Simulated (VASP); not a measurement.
# Fe (Fm-3m) in VASP: relaxation of cell and atoms with PBEsol

Aim: the relaxation of cell and atoms of Fe with PBEsol.

Everything below comes from runs of VASP 6.6.1. Logs are shortened: lines on timing, memory, paths and dates and some standing lists are left out, and cuts for length are marked.

**1. The cell of the first run**

Symmetry: Fm-3m, No. 225, cubic system. The conventional cell has a = 3.600 Å, b = 3.600 Å, c = 3.600 Å, α = 90.00°, β = 90.00°, γ = 90.00°. Fe (site symmetry m-3m) has 12 Fe at 2.55 Å within 3.4 Å.

This isn't the form of Fe at room conditions, which is bcc.

**2. Relaxation of cell and atoms, PBEsol, collinear spin, ferromagnetic start**

INCAR reads:

```
  PREC = Accurate
  ENCUT = 540
  EDIFF = 1E-7
  ISMEAR = 0
  SIGMA = 0.1
  LREAL = False
  LASPH = True
  NELM = 300
  ALGO = All
  ISIF = 3
  LWAVE = False
  LCHARG = False
  ISPIN = 2
  MAGMOM = 2.97
  LORBIT = 11
  LMAXMIX = 4
  GGA = PS
  IBRION = 2
  NSW = 80
  EDIFFG = -0.01
  GGA_COMPAT = False
  NELMIN = 4
  ISEARCH = 1
  KPAR = 4
```

KPOINTS reads:

```
regular mesh
0
Gamma
  20 20 20
```

POSCAR reads:

```
Fe
1.0
    0.0000000000      1.7999525103      1.7999525103
    1.7999525103      0.0000000000      1.7999525103
    1.7999525103      1.7999525103      0.0000000000
Fe
1
Direct
    0.0000000000      0.0000000000      0.0000000000
```

Potentials or basis: VASP PAW PBE potentials, release 64 (Fe).

On the command line:

```sh
$ cat potpaw_PBE.64/Fe/POTCAR > POTCAR
$ mpirun -np 4 vasp_std > vasp.out
```

OUTCAR:

```text
PREC = Accurate
   ENCUT = 540
   EDIFF = 1E-7
   ISMEAR = 0
   LREAL = False
   LASPH = True
   NELM = 300
   ISIF = 3
   ISPIN = 2
   LORBIT = 11
   GGA = PS
   IBRION = 2
   NSW = 80
   EDIFFG = -0.01
   NELMIN = 4

 ion  position               nearest neighbor table
   1  0.000  0.000  0.000-

  LATTYP: Found a face centered cubic cell.
 ALAT       =     3.5999050206

  Lattice vectors:

 A1 = (   0.0000000000,   1.7999525103,   1.7999525103)
 A2 = (   1.7999525103,   0.0000000000,   1.7999525103)
 A3 = (   1.7999525103,   1.7999525103,   0.0000000000)

Analysis of symmetry for initial positions (statically):
=====================================================================
 Subroutine PRICEL returns:
 Original cell was already a primitive cell.

 Routine SETGRP: Setting up the symmetry group for a
 face centered cubic supercell.

 Subroutine GETGRP returns: Found 48 space group operations
 (whereof 48 operations were pure point group operations)
 out of a pool of 48 trial point group operations.

The static configuration has the point symmetry O_h .

Analysis of symmetry for dynamics (positions and initial velocities):
=====================================================================
 Subroutine PRICEL returns:
 Original cell was already a primitive cell.

 Routine SETGRP: Setting up the symmetry group for a
 face centered cubic supercell.

 Subroutine GETGRP returns: Found 48 space group operations
 (whereof 48 operations were pure point group operations)
 out of a pool of 48 trial point group operations.

The dynamic configuration has the point symmetry O_h .

Analysis of structural, dynamic, and magnetic symmetry:
=====================================================================
 Subroutine PRICEL returns:
 Original cell was already a primitive cell.

 Routine SETGRP: Setting up the symmetry group for a
 face centered cubic supercell.

 Subroutine GETGRP returns: Found 48 space group operations
 (whereof 48 operations were pure point group operations)
 out of a pool of 48 trial point group operations.

The overall configuration has the point symmetry O_h .

 Subroutine INISYM returns: Found 48 space group operations
 (whereof 48 operations are pure point group operations),
 and found     1 'primitive' translations

----------------------------------------------------------------------------------------

                                     Primitive cell

  volume of cell :      11.6631

  direct lattice vectors                    reciprocal lattice vectors
     0.000000000  1.799952510  1.799952510    -0.277785107  0.277785107  0.277785107
     1.799952510  0.000000000  1.799952510     0.277785107 -0.277785107  0.277785107
     1.799952510  1.799952510  0.000000000     0.277785107  0.277785107 -0.277785107

  length of vectors
     2.545517252  2.545517252  2.545517252     0.481137918  0.481137918  0.481137918

  position of ions in fractional coordinates (direct lattice)
     0.000000000  0.000000000  0.000000000

  ion indices of the primitive-cell ions
   primitive index   ion index
                 1           1

----------------------------------------------------------------------------------------

 KPOINTS: regular mesh

Automatic generation of k-mesh.
 Grid dimensions read from file:
 generate k-points for:   20   20   20

 Generating k-lattice:

  Cartesian coordinates                     Fractional coordinates (reciprocal lattice)
    -0.013889255  0.013889255  0.013889255     0.050000000  0.000000000  0.000000000
     0.013889255 -0.013889255  0.013889255     0.000000000  0.050000000  0.000000000
     0.013889255  0.013889255 -0.013889255     0.000000000  0.000000000  0.050000000

  Length of vectors
     0.024056896  0.024056896  0.024056896

  Shift w.r.t. Gamma in fractional coordinates (k-lattice)
     0.000000000  0.000000000  0.000000000

 Subroutine IBZKPT returns following result:
 ===========================================

 Found    256 irreducible k-points:

 Following reciprocal coordinates:
            Coordinates               Weight
  0.000000  0.000000  0.000000      1.000000
  0.050000  0.000000  0.000000      8.000000
  0.100000  0.000000  0.000000      8.000000
  0.150000  0.000000  0.000000      8.000000
  0.200000  0.000000  0.000000      8.000000
  0.250000  0.000000  0.000000      8.000000
[... 16 lines left out ...]
 -0.400000  0.050000  0.000000     24.000000
 -0.350000  0.050000  0.000000     24.000000
 [... further k-points ...]
   k-points           NKPTS =    256   k-points in BZ     NKDIM =    256   number of bands    NBANDS=      9
   number of dos      NEDOS =    301   number of ions     NIONS =      1
   total plane-waves  NPLWV =   8000
   dimension x,y,z NGX =    20 NGY =   20 NGZ =   20
   dimension x,y,z NGXF=    40 NGYF=   40 NGZF=   40
   ions per type =               1
   NGX,Y,Z   is equivalent  to a cutoff of  13.06, 13.06, 13.06 a.u.
   NGXF,Y,Z  is equivalent  to a cutoff of  26.12, 26.12, 26.12 a.u.
 SYSTEM =  unknown system
   PREC   = accura    normal or accurate (medium, high low for compatibility)
   ISTART =      0    job   : 0-new  1-cont  2-samecut
   ICHARG =      2    charge: 1-file 2-atom 10-const
   ISPIN  =      2    spin polarized calculation?
   LNONCOLLINEAR =      F non collinear calculations
   LSORBIT =      F    spin-orbit coupling
   LASPH  =      T    aspherical Exc in radial PAW
   ENCUT  =  540.0 eV  39.69 Ry    6.30 a.u.   4.82  4.82  4.82*2*pi/ulx,y,z
   NELM   =    300;   NELMIN=  4; NELMDL= -5     # of ELM steps
   EDIFF  = 0.1E-06   stopping-criterion for ELM
   LREAL  =      F    real-space projection
   EDIFFG = -.1E-01   stopping-criterion for IOM
   NSW    =     80    number of steps for IOM
   IBRION =      2    ionic relax: 0-MD 1-quasi-New 2-CG
   NFREE  =      1    steps in history (QN), initial steepest desc. (CG)
   ISIF   =      3    stress and relaxation
   ISYM   =      2    0-nonsym 1-usesym 2-fastsym
   POTIM  = 0.5000    time-step for ionic-motion
   TEBEG  =    0.0;   TEEND  =   0.0 temperature during run
   PSTRESS=    0.0 pullay stress
   NELECT =       8.0000    total number of electrons
   NUPDOWN=      -1.0000    fix difference up-down
   EMIN   =  10.00;   EMAX   =-10.00  energy-range for DOS
   EFERMI =   0.00;   METHOD = LEGACY
   ISMEAR =     0;   SIGMA  =   0.10  broadening in eV -4-tet -1-fermi 0-gaus
   EFERMI_NEDOS =   21; number of points for ismear=-14 and -15
   IALGO  =     58    algorithm
   IMIX   =      4    mixing-type and parameters
     AMIX     =   0.40;   BMIX     =  1.00
     AMIX_MAG =   1.60;   BMIX_MAG =  1.00
  volume/ion in A,a.u.               =      11.66        78.71
  Fermi-wavevector in a.u.,A,eV,Ry     =   1.443778  2.728345 28.361279  2.084495
  Thomas-Fermi vector in A             =   2.562147
   LORBIT       =     11    0 simple, 1 ext, 2 COOP (PROOUT), +10 PAW based schemes
   GGA     = PS    functional components
   LHFCALC =     F    Hartree Fock is set to
   AEXX    =    0.0000 exact exchange contribution
   IVDW    =     0    specifies the selected vdW correction
   LEPSILON=     F    determine dielectric tensor
   LRPA    =     F    only Hartree local field effects (RPA)
 conjugate gradient relaxation of ions
 spin polarized calculation
 Gauss-broadening in eV      SIGMA  =   0.10
  energy-cutoff  :      540.00
  volume of cell :       11.66
 maximum number of plane-waves:       343
   NGX =  9   NGY =  9   NGZ =  9

--------------------------------------- Ionic step        1  -------------------------------------------

 number of electron       8.0000002 magnetization       2.5252282

 Free energy of the ion-electron system (eV)
  ---------------------------------------------------
  ext. energy  EPLUGINS =         0.00000000
  ---------------------------------------------------
  free energy    TOTEN  =        -8.72345560 eV

  energy without entropy =       -8.71661297  energy(sigma->0) =       -8.72003429

------------------------ aborting loop because EDIFF is reached ----------------------------------------

  FORCE on cell =-STRESS in cart. coord.  units (eV):
  Direction    XX          YY          ZZ          XY          YZ          ZX
  --------------------------------------------------------------------------------------
  -------------------------------------------------------------------------------------
  Total       -0.2820772     -0.2820772     -0.2820772      0.0000000     -0.0000000      0.0000000
  in kB      -38.7494411    -38.7494411    -38.7494411      0.0000000     -0.0000000      0.0000000
  external PRESSURE =     -38.7494411 kB  Pullay stress =       0.0000000 kB
[... 160 lines left out ...]
  energy  without entropy=       -8.8475589238  energy(sigma->0) =       -8.85163851

--------------------------------------- Ionic step        6  -------------------------------------------

 number of electron       7.9999998 magnetization       0.2281308

 Free energy of the ion-electron system (eV)
  ---------------------------------------------------
  ext. energy  EPLUGINS =         0.00000000
  ---------------------------------------------------
  free energy    TOTEN  =        -8.85572561 eV

  energy without entropy =       -8.84757553  energy(sigma->0) =       -8.85165057

 E-fermi :   7.0604     XC(G=0): -14.1423

 val. band max:        7.0588430026   @ k =  -0.0500   0.0500   0.0000
 cond. band min:       7.0669500951   @ k =  -0.2000   0.0500   0.0000
 fundamental gap:      0.0081070925
 Fermi energy:         7.0603914657

 spin component 1

 k-point     1 :       0.0000    0.0000    0.0000
  band No.  band energies     occupation
      1      -2.0507      1.00000
      2       5.2487      1.00000
      3       5.2487      1.00000
      4       5.2487      1.00000
      5       6.8231      0.99961
      6       6.8231      0.99961
      7      30.6884      0.00000
      8      36.3847      0.00000
      9      36.3847      0.00000
[... 265 lines left out ...]
 k-point    24 :      -0.3500    0.0500    0.0000
  band No.  band energies     occupation
      1       1.7406      1.00000
      2       5.2207      1.00000
      3       5.3088      1.00000
      4       5.4227      1.00000
      5       7.4626      0.00000
      6       7.9405      0.00000
      7      18.8112      0.00000
      8      29.4866      0.00000
      9      33.3732      0.00000

 [... further k-points ...]

 spin component 2

 k-point     1 :       0.0000    0.0000    0.0000
  band No.  band energies     occupation
      1      -2.0148      1.00000
      2       5.4145      1.00000
      3       5.4145      1.00000
      4       5.4145      1.00000
      5       7.1520      0.09754
      6       7.1520      0.09754
      7      30.6701      0.00000
      8      36.4468      0.00000
      9      36.4468      0.00000
[... 265 lines left out ...]
 k-point    24 :      -0.3500    0.0500    0.0000
  band No.  band energies     occupation
      1       1.8235      1.00000
      2       5.4493      1.00000
      3       5.5224      1.00000
      4       5.5497      1.00000
      5       7.7124      0.00000
      6       8.1886      0.00000
      7      18.9126      0.00000
      8      29.4945      0.00000
      9      33.4382      0.00000

 [... further k-points ...]

------------------------ aborting loop because EDIFF is reached ----------------------------------------

  FORCE on cell =-STRESS in cart. coord.  units (eV):
  Direction    XX          YY          ZZ          XY          YZ          ZX
  --------------------------------------------------------------------------------------
  -------------------------------------------------------------------------------------
  Total       -0.0003455     -0.0003455     -0.0003455     -0.0000000      0.0000000      0.0000000
  in kB       -0.0560979     -0.0560979     -0.0560979     -0.0000000      0.0000000      0.0000000
  external PRESSURE =      -0.0560979 kB  Pullay stress =       0.0000000 kB
[... 16 lines left out ...]
  FREE ENERGIE OF THE ION-ELECTRON SYSTEM (eV)
  ---------------------------------------------------
  free  energy   TOTEN  =        -8.8557256099 eV

  energy  without entropy=       -8.8475753351  energy(sigma->0) =       -8.85165047

 reached required accuracy - stopping structural energy minimisation

 total charge

# of ion       s       p       d       tot
------------------------------------------
    1        0.557   0.673   6.370   7.600

 magnetization (x)

# of ion       s       p       d       tot
------------------------------------------
    1       -0.001  -0.004   0.229   0.224
```

Run time: 2.2 min. Hardware: 4 MPI ranks of AMD EPYC 7R13 (Zen 3), shared host; peak memory 0.2 GiB.

What came out:

```
Free energy                                           : -8.8557 eV
Relaxed volume                                        : 9.87 Å³/atom
Relaxed cell                                          : a = 2.407 Å, b = 2.407 Å, c = 2.407 Å, α = 60.00°, β = 60.00°, γ = 60.00°
Space group after relaxing (to 0.1 Å)                 : Fm-3m (No. 225)
Energy gained by relaxing                             : 132.3 meV/atom
Ionic steps                                           : 6
Pressure after relaxing                               : 0.0 GPa
Net moment                                            : 0.23 μB per cell
Site moments                                          : Fe +0.22 μB
Valence electrons inside the program's atomic spheres : Fe 7.60
```

Step by step:
```csv
step,energy change (eV),largest force (eV/Å),pressure (GPa),volume (Å³)
1,0.0000,0.0000,-3.87,11.66
2,-0.0330,0.0000,-20.92,11.19
3,-0.1323,0.0000,0.16,9.86
4,-0.1322,0.0000,-0.81,9.89
5,-0.1323,0.0000,-0.27,9.87
6,-0.1323,0.0000,-0.01,9.87
```

Final structure:
```cif
data_structure
_symmetry_space_group_name_H-M 'P 1'
_symmetry_Int_Tables_number 1
_cell_length_a 2.4075
_cell_length_b 2.4075
_cell_length_c 2.4075
_cell_angle_alpha 60.000
_cell_angle_beta 60.000
_cell_angle_gamma 60.000
_cell_volume 9.87
loop_
_atom_site_label
_atom_site_type_symbol
_atom_site_fract_x
_atom_site_fract_y
_atom_site_fract_z
_atom_site_occupancy
Fe1 Fe 0.00000 0.00000 0.00000 1
```

Levels at points of the mesh, in eV from the Fermi level:
Spin up:
```
           k point  band 1  band 2  band 3  band 4  band 5  band 6  band 7  band 8
(0.00, 0.00, 0.00)   -9.11   -1.81   -1.81   -1.81   -0.24   -0.24   23.63   29.32
(0.50, 0.00, 0.00)   -5.14   -1.95   -1.95    0.14    0.93    0.93    8.62   22.17
(0.50, 0.50, 0.00)   -5.32   -4.51    0.86    1.25    1.25    3.30   12.06   16.58
```
Spin down:
| k point | band 2 | band 3 | band 4 | band 5 | band 6 | band 7 |
| --- | --- | --- | --- | --- | --- | --- |
| (0.00, 0.00, 0.00) | -1.65 | -1.65 | -1.65 | 0.09 | 0.09 | 23.61 |
| (0.50, 0.00, 0.00) | -1.71 | -1.71 | 0.18 | 1.18 | 1.18 | 8.75 |
| (0.50, 0.50, 0.00) | -4.38 | 1.20 | 1.44 | 1.44 | 3.34 | 12.24 |

Caveat: the volume moved by over 15 % at a fixed basis, so the end points are rough; the PAW data sets were made with another functional, which shifts forces and pressure a little.
